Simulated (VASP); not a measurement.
# RaF2 (Fm-3m) in VASP: further runs, part 2 of 2

VASP 6.6.1. Earlier steps stand in the parts before.

## (5) Single point, PBE

File INCAR:

```
SYSTEM = RaF2
  PREC = Accurate
  ENCUT = 600
  EDIFF = 1E-6
  ISMEAR = 0
  SIGMA = 0.05
  LREAL = .False.
  LASPH = .True.
  NELM = 120
  ALGO = Normal
  ISIF = 2
  LWAVE = .False.
  LCHARG = .False.
  GGA = PE
  NBANDS = 19
  GGA_COMPAT = .False.
```

File KPOINTS:

```
Automatic mesh
0
Gamma
  6 6 6
  0 0 0
```

File POSCAR:

```
RaF2
1.0
    0.0000000000      3.1840005424      3.1840005424
    3.1840005424      0.0000000000      3.1840005424
    3.1840005424      3.1840005424      0.0000000000
Ra F
1 2
Direct
    0.0000000000      0.0000000000      0.0000000000
    0.2500000000      0.2500000000      0.2500000000
    0.7500000000      0.7500000000      0.7500000000
```

Potentials or basis: VASP PAW PBE potentials, release 64 (Ra_sv, F).

On the command line:

```bash
$ cat potpaw_PBE.64/Ra_sv/POTCAR potpaw_PBE.64/F/POTCAR > POTCAR
$ mpirun -np 1 vasp_std > vasp.out
```

OUTCAR:

```text
SYSTEM = RaF2
   PREC = Accurate
   ENCUT = 600
   EDIFF = 1E-6
   ISMEAR = 0
   LREAL = .False.
   LASPH = .True.
   NELM = 120
   ISIF = 2
   GGA = PE

 ion  position               nearest neighbor table
   1  0.000  0.000  0.000-   2 2.76   3 2.76   3 2.76   3 2.76   3 2.76   2 2.76   2 2.76   2 2.76

   2  0.250  0.250  0.250-   1 2.76   1 2.76   1 2.76   1 2.76
   3  0.750  0.750  0.750-   1 2.76   1 2.76   1 2.76   1 2.76

  LATTYP: Found a face centered cubic cell.
 ALAT       =     6.3680010848

  Lattice vectors:

 A1 = (   0.0000000000,   3.1840005424,   3.1840005424)
 A2 = (   3.1840005424,   0.0000000000,   3.1840005424)
 A3 = (   3.1840005424,   3.1840005424,   0.0000000000)

Analysis of symmetry for initial positions (statically):
=====================================================================
 Subroutine PRICEL returns:
 Original cell was already a primitive cell.

 Routine SETGRP: Setting up the symmetry group for a
 face centered cubic supercell.

 Subroutine GETGRP returns: Found 48 space group operations
 (whereof 48 operations were pure point group operations)
 out of a pool of 48 trial point group operations.

The static configuration has the point symmetry O_h .

Analysis of symmetry for dynamics (positions and initial velocities):
=====================================================================
 Subroutine PRICEL returns:
 Original cell was already a primitive cell.

 Routine SETGRP: Setting up the symmetry group for a
 face centered cubic supercell.

 Subroutine GETGRP returns: Found 48 space group operations
 (whereof 48 operations were pure point group operations)
 out of a pool of 48 trial point group operations.

The dynamic configuration has the point symmetry O_h .

 Subroutine INISYM returns: Found 48 space group operations
 (whereof 48 operations are pure point group operations),
 and found     1 'primitive' translations

----------------------------------------------------------------------------------------

                                     Primitive cell

  volume of cell :      64.5579

  direct lattice vectors                    reciprocal lattice vectors
     0.000000000  3.184000542  3.184000542    -0.157035149  0.157035149  0.157035149
     3.184000542  0.000000000  3.184000542     0.157035149 -0.157035149  0.157035149
     3.184000542  3.184000542  0.000000000     0.157035149  0.157035149 -0.157035149

  length of vectors
     4.502856750  4.502856750  4.502856750     0.271992857  0.271992857  0.271992857

  position of ions in fractional coordinates (direct lattice)
     0.000000000  0.000000000  0.000000000
     0.250000000  0.250000000  0.250000000
     0.750000000  0.750000000  0.750000000

  ion indices of the primitive-cell ions
   primitive index   ion index
                 1           1
                 2           2
                 3           3

----------------------------------------------------------------------------------------

 KPOINTS: Automatic mesh

Automatic generation of k-mesh.
 Grid dimensions read from file:
 generate k-points for:    6    6    6

 Generating k-lattice:

  Cartesian coordinates                     Fractional coordinates (reciprocal lattice)
    -0.026172525  0.026172525  0.026172525     0.166666667  0.000000000  0.000000000
     0.026172525 -0.026172525  0.026172525     0.000000000  0.166666667  0.000000000
     0.026172525  0.026172525 -0.026172525     0.000000000  0.000000000  0.166666667

  Length of vectors
     0.045332143  0.045332143  0.045332143

  Shift w.r.t. Gamma in fractional coordinates (k-lattice)
     0.000000000  0.000000000  0.000000000

 Subroutine IBZKPT returns following result:
 ===========================================

 Found     16 irreducible k-points:

 Following reciprocal coordinates:
            Coordinates               Weight
  0.000000  0.000000  0.000000      1.000000
  0.166667  0.000000  0.000000      8.000000
  0.333333  0.000000  0.000000      8.000000
  0.500000  0.000000  0.000000      4.000000
  0.166667  0.166667  0.000000      6.000000
  0.333333  0.166667  0.000000     24.000000
[... 8 lines left out ...]
 -0.333333  0.333333  0.166667     24.000000
 -0.333333  0.500000  0.166667     12.000000
   k-points           NKPTS =     16   k-points in BZ     NKDIM =     16   number of bands    NBANDS=     19
   number of dos      NEDOS =    301   number of ions     NIONS =      3
   total plane-waves  NPLWV =  46656
   dimension x,y,z NGX =    36 NGY =   36 NGZ =   36
   dimension x,y,z NGXF=    72 NGYF=   72 NGZF=   72
   ions per type =               1   2
   NGX,Y,Z   is equivalent  to a cutoff of  13.29, 13.29, 13.29 a.u.
   NGXF,Y,Z  is equivalent  to a cutoff of  26.58, 26.58, 26.58 a.u.
 SYSTEM =  RaF2
   PREC   = accura    normal or accurate (medium, high low for compatibility)
   ISTART =      0    job   : 0-new  1-cont  2-samecut
   ICHARG =      2    charge: 1-file 2-atom 10-const
   ISPIN  =      1    spin polarized calculation?
   LNONCOLLINEAR =      F non collinear calculations
   LSORBIT =      F    spin-orbit coupling
   LASPH  =      T    aspherical Exc in radial PAW
   ENCUT  =  600.0 eV  44.10 Ry    6.64 a.u.   8.99  8.99  8.99*2*pi/ulx,y,z
   NELM   =    120;   NELMIN=  2; NELMDL= -5     # of ELM steps
   EDIFF  = 0.1E-05   stopping-criterion for ELM
   LREAL  =      F    real-space projection
   EDIFFG = 0.1E-04   stopping-criterion for IOM
   NSW    =      0    number of steps for IOM
   IBRION =     -1    ionic relax: 0-MD 1-quasi-New 2-CG
   NFREE  =      0    steps in history (QN), initial steepest desc. (CG)
   ISIF   =      2    stress and relaxation
   ISYM   =      2    0-nonsym 1-usesym 2-fastsym
   POTIM  = 0.5000    time-step for ionic-motion
   TEBEG  =    0.0;   TEEND  =   0.0 temperature during run
   PSTRESS=    0.0 pullay stress
   NELECT =      24.0000    total number of electrons
   NUPDOWN=      -1.0000    fix difference up-down
   EMIN   =  10.00;   EMAX   =-10.00  energy-range for DOS
   EFERMI =   0.00;   METHOD = LEGACY
   ISMEAR =     0;   SIGMA  =   0.05  broadening in eV -4-tet -1-fermi 0-gaus
   EFERMI_NEDOS =   21; number of points for ismear=-14 and -15
   IALGO  =     38    algorithm
   IMIX   =      4    mixing-type and parameters
     AMIX     =   0.40;   BMIX     =  1.00
     AMIX_MAG =   1.60;   BMIX_MAG =  1.00
  volume/ion in A,a.u.               =      21.52       145.22
  Fermi-wavevector in a.u.,A,eV,Ry     =   1.177142  2.224475 18.853087  1.385663
  Thomas-Fermi vector in A             =   2.313494
   LORBIT       =      0    0 simple, 1 ext, 2 COOP (PROOUT), +10 PAW based schemes
   GGA     = PE    functional components
   LHFCALC =     F    Hartree Fock is set to
   AEXX    =    0.0000 exact exchange contribution
   IVDW    =     0    specifies the selected vdW correction
   LEPSILON=     F    determine dielectric tensor
   LRPA    =     F    only Hartree local field effects (RPA)
 non-spin polarized calculation
 Gauss-broadening in eV      SIGMA  =   0.05
  energy-cutoff  :      600.00
  volume of cell :       64.56
 maximum number of plane-waves:      2176
   NGX = 17   NGY = 17   NGZ = 17

 number of electron      24.0000007 magnetization

 Free energy of the ion-electron system (eV)
  ---------------------------------------------------
  ext. energy  EPLUGINS =         0.00000000
  ---------------------------------------------------
  free energy    TOTEN  =       -16.32636616 eV

  energy without entropy =      -16.32636616  energy(sigma->0) =      -16.32636616

 E-fermi :  -0.7075     XC(G=0):  -8.7639

 val. band max:       -1.0105614480   @ k =   0.5000   0.3333   0.1667
 cond. band min:       5.0730365274   @ k =   0.0000   0.0000   0.0000
 fundamental gap:      6.0835979754
 Fermi energy:        -0.7075276629

 k-point     1 :       0.0000    0.0000    0.0000
  band No.  band energies     occupation
      1     -25.7884      2.00000
      2     -20.0475      2.00000
      3     -19.9878      2.00000
      4      -7.3448      2.00000
      5      -7.3448      2.00000
      6      -7.3448      2.00000
[... 11 lines left out ...]
     18      10.9325      0.00000
     19      11.9792      0.00000
[... 309 lines left out ...]
 k-point    16 :      -0.3333    0.5000    0.1667
  band No.  band energies     occupation
      1     -25.6475      2.00000
      2     -20.2014      2.00000
      3     -20.1245      2.00000
      4      -7.8986      2.00000
      5      -7.7248      2.00000
      6      -7.4083      2.00000
[... 11 lines left out ...]
     18      11.8593      0.00000
     19      12.2161      0.00000

------------------------ aborting loop because EDIFF is reached ----------------------------------------

  FORCE on cell =-STRESS in cart. coord.  units (eV):
  Direction    XX          YY          ZZ          XY          YZ          ZX
  --------------------------------------------------------------------------------------
  -------------------------------------------------------------------------------------
  Total        0.6906486      0.6906486      0.6906486     -0.0000000     -0.0000000      0.0000000
  in kB       17.1402959     17.1402959     17.1402959     -0.0000000     -0.0000000      0.0000000
  external PRESSURE =      17.1402959 kB  Pullay stress =       0.0000000 kB

 VOLUME and BASIS-vectors are now :
 -----------------------------------------------------------------------------
  energy-cutoff  :      600.00
  volume of cell :       64.56
      direct lattice vectors                 reciprocal lattice vectors
     0.000000000  3.184000542  3.184000542    -0.157035149  0.157035149  0.157035149
     3.184000542  0.000000000  3.184000542     0.157035149 -0.157035149  0.157035149
     3.184000542  3.184000542  0.000000000     0.157035149  0.157035149 -0.157035149

 POSITION                                       TOTAL-FORCE (eV/Angst)
 -----------------------------------------------------------------------------------
      0.00000      0.00000      0.00000         0.000000      0.000000      0.000000
      1.59200      1.59200      1.59200         0.000000      0.000000      0.000000
      4.77600      4.77600      4.77600        -0.000000     -0.000000     -0.000000
 -----------------------------------------------------------------------------------
    total drift:                                0.000000      0.000000      0.000000

  FREE ENERGIE OF THE ION-ELECTRON SYSTEM (eV)
  ---------------------------------------------------
  free  energy   TOTEN  =       -16.3263661612 eV

  energy  without entropy=      -16.3263661612  energy(sigma->0) =      -16.32636616
```

OSZICAR:

```text
N       E                     dE             d eps       ncg     rms          rms(c)
DAV:   1     0.230794513248E+03    0.23079E+03   -0.12577E+04   608   0.130E+03
DAV:   2    -0.211276714461E+01   -0.23291E+03   -0.22607E+03   808   0.303E+02
DAV:   3    -0.178463713874E+02   -0.15734E+02   -0.15693E+02   837   0.929E+01
DAV:   4    -0.181749191784E+02   -0.32855E+00   -0.32837E+00   965   0.135E+01
DAV:   5    -0.181788609774E+02   -0.39418E-02   -0.39413E-02   839   0.113E+00    0.107E+01
DAV:   6    -0.162774856985E+02    0.19014E+01   -0.78413E+00   668   0.223E+01    0.353E+00
DAV:   7    -0.163033076489E+02   -0.25822E-01   -0.61994E-01   709   0.553E+00    0.818E+00
DAV:   8    -0.163046009550E+02   -0.12933E-02   -0.12494E-02  1001   0.749E-01    0.857E+00
DAV:   9    -0.163329541404E+02   -0.28353E-01   -0.90264E-02   667   0.269E+00    0.269E+00
DAV:  10    -0.163270384236E+02    0.59157E-02   -0.11216E-02   838   0.772E-01    0.321E+00
DAV:  11    -0.163272648234E+02   -0.22640E-03   -0.55278E-03   635   0.443E-01    0.117E+00
DAV:  12    -0.163266755113E+02    0.58931E-03   -0.13522E-03   873   0.238E-01    0.651E-01
DAV:  13    -0.163263674777E+02    0.30803E-03   -0.10846E-03   783   0.222E-01    0.202E-01
DAV:  14    -0.163263643415E+02    0.31361E-05   -0.19764E-04   819   0.867E-02    0.963E-02
DAV:  15    -0.163263655978E+02   -0.12563E-05   -0.19211E-05   938   0.311E-02    0.691E-02
DAV:  16    -0.163263661612E+02   -0.56343E-06   -0.11244E-06   591   0.823E-03
   1 F= -.16326366E+02 E0= -.16326366E+02  d E =-.534164E-18
```

stdout:

```text
POSCAR found type information on POSCAR RaF
 POSCAR found :  2 types and       3 ions
 scaLAPACK will be used
 LDA part: xc-table for (Slater+PW92), standard interpolation
 POSCAR, INCAR and KPOINTS ok, starting setup
 FFT: planning ... GRIDC
 FFT: planning ... GRID_SOFT
 FFT: planning ... GRID
 WAVECAR not read
 entering main loop
```

It took 32 s on 1 thread of Intel Xeon Platinum 8488C (Sapphire Rapids), shared host; peak memory 0.22 GiB.

Results:

| Property | Result |
| --- | --- |
| Free energy | -16.3264 eV |
| Pressure | 1.7 GPa |
| Band gap on the k mesh | 6.08 eV (least direct gap 6.22 eV) |

Caveat: spin-orbit coupling is left out, which moves the levels of the heavy elements.

## (6) The runs side by side

| level | potentials or basis | k mesh | smearing | gap on the mesh (eV) | pressure (GPa) |
| --- | --- | --- | --- | --- | --- |
| PBE | VASP PAW PBE potentials, release 64 (Ra_sv, F) | 4 × 4 × 4 | gaussian 0.01 eV | 6.06 | 1.7 |
| LDA | VASP PAW LDA potentials, release 64 (Ra_sv, F) | 4 × 4 × 4 | gaussian 0.01 eV | 5.72 | -3.6 |
| PBE | VASP PAW PBE potentials, release 64 (Ra_sv, F) | 6 × 6 × 6 | gaussian 0.05 eV | 6.08 | 1.7 |

Alike in all rows: task single point; no spin polarisation; cell as given; cutoff (eV) 600.

Caveats: some runs use coarse meshes; spin-orbit coupling is left out, which moves the levels of the heavy elements.

Total energies depend on the potentials used, so only differences within one code and one set of settings carry meaning.
